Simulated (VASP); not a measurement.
# Si (Fd-3m) in VASP: further runs

The runs below take Si through single point, relaxation of cell and atoms, with PBEsol.

Program: VASP 6.6.1. These are calculated values, not measurements. Logs are shortened: lines on timing, memory, paths and dates and some standing lists are left out, and cuts for length are marked.

## 1. The cell of the first run

It takes space group Fd-3m (No. 227, cubic). The conventional cell has a = 5.631 Å, b = 5.631 Å, c = 5.631 Å, α = 90.00°, β = 90.00°, γ = 90.00°. Si (site symmetry -43m) has 4 Si at 2.44 Å within 3.2 Å.

## 2. Single point, PBEsol

Input file INCAR:

```
ALGO = Normal
EDIFF = 1E-6
ENCUT = 520
GGA = PS
ISIF = 2
ISMEAR = 0
LASPH = True
LCHARG = True
LELF = True
LREAL = False
LVHAR = True
LWAVE = False
NBANDS = 11
NELM = 80
PREC = Accurate
SIGMA = 0.1
```

Input file KPOINTS:

```
k-points
0
Gamma
  6 6 6
```

Input file POSCAR:

```
Si
1.0
    0.0000000000      2.8154674367      2.8154674367
    2.8154674367      0.0000000000      2.8154674367
    2.8154674367      2.8154674367      0.0000000000
Si
2
Direct
    0.0000000000      0.0000000000      0.0000000000
    0.2500000000      0.2500000000      0.2500000000
```

Potentials or basis: VASP PAW PBE potentials, release 64 (Si).

On the command line:

```sh
$ cat potpaw_PBE.64/Si/POTCAR > POTCAR
$ mpirun -np 1 vasp_std > vasp.out
```

OUTCAR:

```text
EDIFF = 1E-6
   ENCUT = 520
   GGA = PS
   ISIF = 2
   ISMEAR = 0
   LASPH = True
   LREAL = False
   NELM = 80
   PREC = Accurate

 ion  position               nearest neighbor table
   1  0.000  0.000  0.000-   2 2.44   2 2.44   2 2.44   2 2.44
   2  0.250  0.250  0.250-   1 2.44   1 2.44   1 2.44   1 2.44

  LATTYP: Found a face centered cubic cell.
 ALAT       =     5.6309348734

  Lattice vectors:

 A1 = (   0.0000000000,   2.8154674367,   2.8154674367)
 A2 = (   2.8154674367,   0.0000000000,   2.8154674367)
 A3 = (   2.8154674367,   2.8154674367,   0.0000000000)

Analysis of symmetry for initial positions (statically):
=====================================================================
 Subroutine PRICEL returns:
 Original cell was already a primitive cell.

 Routine SETGRP: Setting up the symmetry group for a
 face centered cubic supercell.

 Subroutine GETGRP returns: Found 48 space group operations
 (whereof 24 operations were pure point group operations)
 out of a pool of 48 trial point group operations.

The static configuration has the point symmetry T_d .
 The point group associated with its full space group is O_h .

Analysis of symmetry for dynamics (positions and initial velocities):
=====================================================================
 Subroutine PRICEL returns:
 Original cell was already a primitive cell.

 Routine SETGRP: Setting up the symmetry group for a
 face centered cubic supercell.

 Subroutine GETGRP returns: Found 48 space group operations
 (whereof 24 operations were pure point group operations)
 out of a pool of 48 trial point group operations.

The dynamic configuration has the point symmetry T_d .
 The point group associated with its full space group is O_h .

 Subroutine INISYM returns: Found 48 space group operations
 (whereof 24 operations are pure point group operations),
 and found     1 'primitive' translations

----------------------------------------------------------------------------------------

                                     Primitive cell

  volume of cell :      44.6356

  direct lattice vectors                    reciprocal lattice vectors
     0.000000000  2.815467437  2.815467437    -0.177590404  0.177590404  0.177590404
     2.815467437  0.000000000  2.815467437     0.177590404 -0.177590404  0.177590404
     2.815467437  2.815467437  0.000000000     0.177590404  0.177590404 -0.177590404

  length of vectors
     3.981672233  3.981672233  3.981672233     0.307595603  0.307595603  0.307595603

  position of ions in fractional coordinates (direct lattice)
     0.000000000  0.000000000  0.000000000
     0.250000000  0.250000000  0.250000000

  ion indices of the primitive-cell ions
   primitive index   ion index
                 1           1
                 2           2

----------------------------------------------------------------------------------------

 KPOINTS: k-points

Automatic generation of k-mesh.
 Grid dimensions read from file:
 generate k-points for:    6    6    6

 Generating k-lattice:

  Cartesian coordinates                     Fractional coordinates (reciprocal lattice)
    -0.029598401  0.029598401  0.029598401     0.166666667  0.000000000  0.000000000
     0.029598401 -0.029598401  0.029598401     0.000000000  0.166666667  0.000000000
     0.029598401  0.029598401 -0.029598401     0.000000000  0.000000000  0.166666667

  Length of vectors
     0.051265934  0.051265934  0.051265934

  Shift w.r.t. Gamma in fractional coordinates (k-lattice)
     0.000000000  0.000000000  0.000000000

 Subroutine IBZKPT returns following result:
 ===========================================

 Found     16 irreducible k-points:

 Following reciprocal coordinates:
            Coordinates               Weight
  0.000000  0.000000  0.000000      1.000000
  0.166667  0.000000  0.000000      8.000000
  0.333333  0.000000  0.000000      8.000000
  0.500000  0.000000  0.000000      4.000000
  0.166667  0.166667  0.000000      6.000000
  0.333333  0.166667  0.000000     24.000000
[... 8 lines left out ...]
 -0.333333  0.333333  0.166667     24.000000
 -0.333333  0.500000  0.166667     12.000000
   k-points           NKPTS =     16   k-points in BZ     NKDIM =     16   number of bands    NBANDS=     11
   number of dos      NEDOS =    301   number of ions     NIONS =      2
   total plane-waves  NPLWV =  27000
   dimension x,y,z NGX =    30 NGY =   30 NGZ =   30
   dimension x,y,z NGXF=    60 NGYF=   60 NGZF=   60
   ions per type =               2
   NGX,Y,Z   is equivalent  to a cutoff of  12.53, 12.53, 12.53 a.u.
   NGXF,Y,Z  is equivalent  to a cutoff of  25.05, 25.05, 25.05 a.u.
 SYSTEM =  unknown system
   PREC   = accura    normal or accurate (medium, high low for compatibility)
   ISTART =      0    job   : 0-new  1-cont  2-samecut
   ICHARG =      2    charge: 1-file 2-atom 10-const
   ISPIN  =      1    spin polarized calculation?
   LNONCOLLINEAR =      F non collinear calculations
   LSORBIT =      F    spin-orbit coupling
   LASPH  =      T    aspherical Exc in radial PAW
   ENCUT  =  520.0 eV  38.22 Ry    6.18 a.u.   7.40  7.40  7.40*2*pi/ulx,y,z
   NELM   =     80;   NELMIN=  2; NELMDL= -5     # of ELM steps
   EDIFF  = 0.1E-05   stopping-criterion for ELM
   LREAL  =      F    real-space projection
   EDIFFG = 0.1E-04   stopping-criterion for IOM
   NSW    =      0    number of steps for IOM
   IBRION =     -1    ionic relax: 0-MD 1-quasi-New 2-CG
   NFREE  =      0    steps in history (QN), initial steepest desc. (CG)
   ISIF   =      2    stress and relaxation
   ISYM   =      2    0-nonsym 1-usesym 2-fastsym
   POTIM  = 0.5000    time-step for ionic-motion
   TEBEG  =    0.0;   TEEND  =   0.0 temperature during run
   PSTRESS=    0.0 pullay stress
   NELECT =       8.0000    total number of electrons
   NUPDOWN=      -1.0000    fix difference up-down
   EMIN   =  10.00;   EMAX   =-10.00  energy-range for DOS
   EFERMI =   0.00;   METHOD = LEGACY
   ISMEAR =     0;   SIGMA  =   0.10  broadening in eV -4-tet -1-fermi 0-gaus
   EFERMI_NEDOS =   21; number of points for ismear=-14 and -15
   IALGO  =     38    algorithm
   IMIX   =      4    mixing-type and parameters
     AMIX     =   0.40;   BMIX     =  1.00
     AMIX_MAG =   1.60;   BMIX_MAG =  1.00
  volume/ion in A,a.u.               =      22.32       150.61
  Fermi-wavevector in a.u.,A,eV,Ry     =   0.923020  1.744254 11.591693  0.851965
  Thomas-Fermi vector in A             =   2.048610
   LORBIT       =      0    0 simple, 1 ext, 2 COOP (PROOUT), +10 PAW based schemes
   GGA     = PS    functional components
   LHFCALC =     F    Hartree Fock is set to
   AEXX    =    0.0000 exact exchange contribution
   IVDW    =     0    specifies the selected vdW correction
   LEPSILON=     F    determine dielectric tensor
   LRPA    =     F    only Hartree local field effects (RPA)
 non-spin polarized calculation
 Gauss-broadening in eV      SIGMA  =   0.10
  energy-cutoff  :      520.00
  volume of cell :       44.64
 maximum number of plane-waves:      1243
 NGX is ok and might be reduce to    30
   NGX = 15   NGY = 15   NGZ = 15

 number of electron       7.9999999 magnetization

 Free energy of the ion-electron system (eV)
  ---------------------------------------------------
  ext. energy  EPLUGINS =         0.00000000
  ---------------------------------------------------
  free energy    TOTEN  =       -11.34760010 eV

  energy without entropy =      -11.34760009  energy(sigma->0) =      -11.34760010

 E-fermi :   5.1234     XC(G=0):  -9.1382

 val. band max:        4.7509910385   @ k =   0.0000   0.0000   0.0000
 cond. band min:       5.5073870692   @ k =   0.3333   0.3333   0.0000
 fundamental gap:      0.7563960307
 Fermi energy:         5.1234366820

 k-point     1 :       0.0000    0.0000    0.0000
  band No.  band energies     occupation
      1      -6.5262      2.00000
      2       4.7510      2.00000
      3       4.7510      2.00000
      4       4.7510      2.00000
      5       6.8835      0.00000
      6       7.2143      0.00000
      7       7.2143      0.00000
      8       7.2143      0.00000
      9      12.0352      0.00000
     10      12.3677      0.00000
     11      12.3677      0.00000

 k-point     2 :       0.1667    0.0000    0.0000
  band No.  band energies     occupation
      1      -6.1966      2.00000
      2       2.4106      2.00000
      3       4.3404      2.00000
      4       4.3404      2.00000
      5       6.6546      0.00000
      6       7.8073      0.00000
      7       7.8073      0.00000
      8       9.3110      0.00000
      9      11.7556      0.00000
     10      11.7556      0.00000
     11      13.1530      0.00000

 k-point     3 :       0.3333    0.0000    0.0000
  band No.  band energies     occupation
      1      -5.2768      2.00000
      2      -0.3198      2.00000
      3       3.8282      2.00000
      4       3.8282      2.00000
      5       6.0609      0.00000
      6       8.1598      0.00000
      7       8.1598      0.00000
      8      11.9586      0.00000
      9      12.5096      0.00000
     10      12.5096      0.00000
     11      13.0730      0.00000
[... 155 lines left out ...]
 k-point    15 :      -0.3333    0.3333    0.1667
  band No.  band energies     occupation
      1      -3.5729      2.00000
      2      -1.8186      2.00000
      3       1.0982      2.00000
      4       2.2583      2.00000
      5       8.0052      0.00000
      6       8.0422      0.00000
      7      10.5170      0.00000
      8      10.7699      0.00000
      9      11.8295      0.00000
     10      15.2071      0.00000
     11      15.8759      0.00000

 k-point    16 :      -0.3333    0.5000    0.1667
  band No.  band energies     occupation
      1      -2.6555      2.00000
      2      -2.6555      2.00000
      3       1.4610      2.00000
      4       1.4610      2.00000
      5       7.3972      0.00000
      6       7.3972      0.00000
      7      11.0410      0.00000
      8      11.0410      0.00000
      9      14.6255      0.00000
     10      14.6255      0.00000
     11      16.8174      0.00000

------------------------ aborting loop because EDIFF is reached ----------------------------------------

  FORCE on cell =-STRESS in cart. coord.  units (eV):
  Direction    XX          YY          ZZ          XY          YZ          ZX
  --------------------------------------------------------------------------------------
  -------------------------------------------------------------------------------------
  Total       -2.1929985     -2.1929985     -2.1929985      0.0000000      0.0000000      0.0000000
  in kB      -78.7167952    -78.7167952    -78.7167952      0.0000000      0.0000000      0.0000000
  external PRESSURE =     -78.7167952 kB  Pullay stress =       0.0000000 kB

 VOLUME and BASIS-vectors are now :
 -----------------------------------------------------------------------------
  energy-cutoff  :      520.00
  volume of cell :       44.64
      direct lattice vectors                 reciprocal lattice vectors
     0.000000000  2.815467437  2.815467437    -0.177590404  0.177590404  0.177590404
     2.815467437  0.000000000  2.815467437     0.177590404 -0.177590404  0.177590404
     2.815467437  2.815467437  0.000000000     0.177590404  0.177590404 -0.177590404

 POSITION                                       TOTAL-FORCE (eV/Angst)
 -----------------------------------------------------------------------------------
      0.00000      0.00000      0.00000        -0.000000     -0.000000     -0.000000
      1.40773      1.40773      1.40773         0.000000      0.000000      0.000000
 -----------------------------------------------------------------------------------
    total drift:                               -0.000000     -0.000000     -0.000000

  FREE ENERGIE OF THE ION-ELECTRON SYSTEM (eV)
  ---------------------------------------------------
  free  energy   TOTEN  =       -11.3476000959 eV

  energy  without entropy=      -11.3476000944  energy(sigma->0) =      -11.34760010
```

It took 7.9 s on 1 thread of Intel Xeon Platinum 8488C (Sapphire Rapids), shared host; peak memory 0.15 GiB.

Results:

| Property | Result |
| --- | --- |
| Free energy | -11.3476 eV |
| Pressure | -7.9 GPa |
| Band gap on the k mesh | 0.76 eV, indirect (least direct gap 2.13 eV) |

Caveat: the PAW data sets were made with another functional, which shifts forces and pressure a little. PBEsol gaps usually lie below the measured ones, often by a third to a half.

## 3. Single point, PBEsol

This run uses another cell than the first one, of 20.06 Å³/atom, 0.899 times its volume.

Input file INCAR:

```
SYSTEM = Si
  PREC = Accurate
  ENCUT = 520
  EDIFF = 1E-6
  ISMEAR = 0
  SIGMA = 0.02
  LREAL = .False.
  LASPH = .True.
  NELM = 60
  ALGO = Normal
  ISIF = 2
  LWAVE = .False.
  LCHARG = .False.
  GGA = PS
  NBANDS = 11
```

Input file KPOINTS:

```
Automatic mesh
0
Gamma
  8 8 8
  0 0 0
```

Input file POSCAR:

```
Si
1.0
    0.0000000000      2.7170849197      2.7170849197
    2.7170849197      0.0000000000      2.7170849197
    2.7170849197      2.7170849197      0.0000000000
Si
2
Direct
    0.0000000000      0.0000000000      0.0000000000
    0.2500000000      0.2500000000      0.2500000000
```

Potentials or basis: VASP PAW PBE potentials, release 64 (Si).

On the command line:

```sh
$ cat potpaw_PBE.64/Si/POTCAR > POTCAR
$ mpirun -np 1 vasp_std > vasp.out
```

It took 13 s on 1 thread of Intel Xeon Platinum 8488C (Sapphire Rapids), shared host; peak memory 0.15 GiB.

It converged, with:

- Free energy: -11.4891 eV
- Pressure: 0.1 GPa
- Band gap on the k mesh: 0.51 eV, indirect (least direct gap 2.52 eV)

Levels at points of the mesh, in eV from the valence-band top:
| k point | band 1 | band 2 | band 3 | band 4 | band 5 | band 6 | band 7 | band 8 | band 9 |
| --- | --- | --- | --- | --- | --- | --- | --- | --- | --- |
| (0.00, 0.00, 0.00) | -11.98 | 0.00 | 0.00 | 0.00 | 2.52 | 2.52 | 2.52 | 3.30 | 7.69 |
| (0.50, 0.00, 0.00) | -9.63 | -7.01 | -1.20 | -1.20 | 1.46 | 3.27 | 3.27 | 7.51 | 10.50 |
| (0.50, 0.50, 0.00) | -7.82 | -7.82 | -2.87 | -2.87 | 0.59 | 0.59 | 10.05 | 10.05 | 10.93 |

Caveat: the PAW data sets were made with another functional, which shifts forces and pressure a little.

## 4. Single point, PBEsol

This run uses another cell than the first one, of 20.06 Å³/atom, 0.899 times its volume.

Input file INCAR:

```
SYSTEM = Si
PREC = Accurate
ENCUT = 520
EDIFF = 1E-6
ISMEAR = 0
SIGMA = 0.02
LREAL = .False.
LASPH = .True.
NELM = 100
ALGO = Normal
ISIF = 2
LWAVE = .False.
LCHARG = .False.
GGA = PS
NBANDS = 11
```

Input file KPOINTS:

```
regular mesh
0
Gamma
  12 12 12
  0 0 0
```

POSCAR is that of step 3.

On the command line:

```sh
$ cat potpaw_PBE.64/Si/POTCAR > POTCAR
$ mpirun -np 1 vasp_std > vasp.out
```

Wall time 29 s (1 thread of Intel Xeon Platinum 8488C (Sapphire Rapids), shared host); peak memory 0.17 GiB.

It converged, with:

```
Free energy            : -11.4933 eV
Pressure               : 0.1 GPa
Band gap on the k mesh : 0.46 eV, indirect (least direct gap 2.52 eV)
```

Levels at points of the mesh, in eV from the valence-band top:
| k point | band 2 | band 3 | band 4 | band 5 | band 6 | band 7 |
| --- | --- | --- | --- | --- | --- | --- |
| (0.00, 0.00, 0.00) | 0.00 | 0.00 | 0.00 | 2.52 | 2.52 | 2.52 |
| (0.50, 0.00, 0.00) | -7.01 | -1.20 | -1.20 | 1.46 | 3.27 | 3.27 |
| (0.50, 0.50, 0.00) | -7.82 | -2.87 | -2.87 | 0.59 | 0.59 | 10.05 |

Caveat: the PAW data sets were made with another functional, which shifts forces and pressure a little. PBEsol gaps usually lie below the measured ones, often by a third to a half.

[end of part 1 of 2]
